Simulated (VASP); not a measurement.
Input of a VASP 6.6.1 run:

INCAR

```
ALGO = Normal ; EDIFF = 1E-6
ENCUT = 500 ; GGA = CA
GGA_COMPAT = F ; ISIF = 2
ISMEAR = 0 ; LASPH = T
LCHARG = F ; LREAL = F
LWAVE = F ; NBANDS = 24
NELM = 120 ; PREC = Accurate
SIGMA = 0.1
```

File KPOINTS:

```
k-points
0
Gamma
  8 8 8
```

The input POSCAR:

```
NbPd2
1.0
   -1.4176141950      1.9722901550      4.2204657500
    1.4176141950     -1.9722901550      4.2204657500
    1.4176141950      1.9722901550     -4.2204657500
Nb Pd
1 2
Direct
    0.0000000000      0.0000000000      0.0000000000
    0.6665762700      0.6665762700      0.0000000000
    0.3334237300      0.3334237300      0.0000000000
```

Potentials or basis: VASP PAW LDA potentials, release 64 (Nb_sv, Pd).

Command:

```sh
$ cat potpaw_LDA.64/Nb_sv/POTCAR potpaw_LDA.64/Pd/POTCAR > POTCAR
$ mpirun -np 1 vasp_std > vasp.out
```

What does it give for the largest force?

0.046 eV/Å.

Estimate the pressure.

-11.2 GPa.

Predict the band gap on the k mesh.

zero (an odd number of electrons rules out a gap without spin polarisation).

Stress tensor (GPa, compression positive):
```
-11.38   0.00   0.00
  0.00 -10.94   0.00
  0.00   0.00 -11.32
```

Caveat: the cell stands under tension.

Cost: the LDA single point behind this (3 atoms in its input) took 2 min of wall time on one MPI rank of Intel Xeon (Emerald Rapids). The host was shared with other jobs.
